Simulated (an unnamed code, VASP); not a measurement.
Pb: VASP beside the unnamed code

The input POSCAR:

```
Pb
1.0
    0.0000000000      3.5668404316      3.5668404316
    3.5668404316      0.0000000000      3.5668404316
    3.5668404316      3.5668404316      0.0000000000
Pb
2
Direct
    0.1250000000      0.1250000000      0.1250000000
    0.8750000000      0.8750000000      0.8750000000
```

INCAR.step1

```
SYSTEM = Pb
PREC = Accurate ; ENCUT = 520
ISMEAR = -1 ; SIGMA = 0.1
LREAL = .FALSE. ; LASPH = .TRUE.
NELM = 100 ; NBANDS = 21
GGA = PE ; ALGO = Normal
EDIFF = 1E-4 ; LWAVE = .TRUE.
LCHARG = .FALSE.
```

Contents of INCAR.step2:

```
SYSTEM = Pb
PREC = Accurate ; ENCUT = 520
EDIFF = 1E-6 ; ISMEAR = -1
SIGMA = 0.1 ; LREAL = .FALSE.
LASPH = .TRUE. ; NELM = 100
ALGO = Normal ; ISIF = 2
LWAVE = .FALSE. ; LCHARG = .FALSE.
METAGGA = R2SCAN ; LMIXTAU = .TRUE.
NBANDS = 21 ; ISTART = 1
```

Contents of KPOINTS:

```
Automatic mesh
0
G
  9 9 9
  0 0 0
```

Input for the unnamed code:

```yaml
crystal:
  lattice:
    - [0.0, 3.5668404316, 3.5668404316]
    - [3.5668404316, 0.0, 3.5668404316]
    - [3.5668404316, 3.5668404316, 0.0]
  atoms:
    - { symbol: Pb, position: [0.125, 0.125, 0.125] }
    - { symbol: Pb, position: [0.875, 0.875, 0.875] }
hamiltonian:
  xc: r2scan
  pseudopotentials:
    kind: paw
    paw:
      Pb: "pseudopotentials/Pb.paw"
basis:
  ecutwfc: 500
  fft_grid_basis: typed
kpoints:
  mp_grid: { grid: [9, 9, 9], shift: [0, 0, 0] }
magnetization:
  spin_polarized: false
scf:
  occupations: { method: fermi_dirac, width: 0.1 }
  lower_state_search: "off"
output:
  stress: true
```

Alike in both runs: task single point; functional r2SCAN; k mesh 9 × 9 × 9; occupations fermi-dirac, width 0.1 eV; no spin polarisation.

```csv
,VASP,unnamed code
version,VASP 6.6.1,unnamed code
potentials or method,"VASP PAW PBE potentials, release 64 (Pb_d)","plane waves (500 eV) with PAW, scalar-relativistic"
plane-wave cutoff (eV),520,500
valence electrons in the cell,28,28
```

```csv
,VASP,unnamed code,unnamed code less VASP
pressure (GPa),-1.9,-1.9,+0.02
```

VASP's potentials were made for PBE, not for r2SCAN. The functional is the same, so the differences come from potentials, cutoffs and numerics.

Spin-orbit coupling is off throughout.

Run times:

|  | VASP | unnamed code |
| --- | --- | --- |
| wall time | not given | 12 s |
| run on | 1 core | 1 thread |
| processor | AMD EPYC 9R45 (Zen 5) | Intel Xeon Platinum 8259CL (Skylake/Cascade Lake) |
| launch command | `mpirun -np 1 vasp_std > vasp.out` | `dft run input.yaml --threads 1 --pin off --max-ram 3584MiB --backend cpu --events-out ev --progress --plain --runs-dir out` |

Each run was timed once on a shared host, so it is rough. A time includes anything else that the run computed. The unnamed code was a development build.
